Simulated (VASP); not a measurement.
V, 5 atoms in the cell. The cell holds a slab with vacuum, 5 atoms: a = 2.997 Å, b = 2.997 Å, c = 21.994 Å, α = 90.00°, β = 90.00°, γ = 90.00°. 

| Property | Result |
| --- | --- |
| Program | VASP 6.6.1 |
| Task | relaxation of the atoms |
| Functional | PBE |
| Potentials or basis | VASP PAW PBE potentials, release 64 (V_sv) |
| Cutoff | 450 eV |
| k mesh | 11 × 11 × 1 |
| Occupations | fermi-dirac, width 0.05 eV |
| Spin | no spin polarisation |
| Dipole correction | yes |
| Further INCAR settings | ALGO = Normal; EDIFF = 1e-07; NELMDL = -8; IBRION = 2; EDIFFG = -0.01; NSW = 60 |

Potentials or basis: VASP PAW PBE potentials, release 64 (V_sv).

Launch:

```sh
$ cat potpaw_PBE.64/V_sv/POTCAR > POTCAR
$ mpirun -np 1 vasp_std > vasp.out
```

Hardware: 1 thread of Intel Xeon 8259CL (shared host).

How long does it take, and how much memory?

Wall time 58 min on 1 thread of Intel Xeon 8259CL (shared host), peak memory 0.31 GiB. Counts: scf iterations 147, k points 21, ion steps 10.
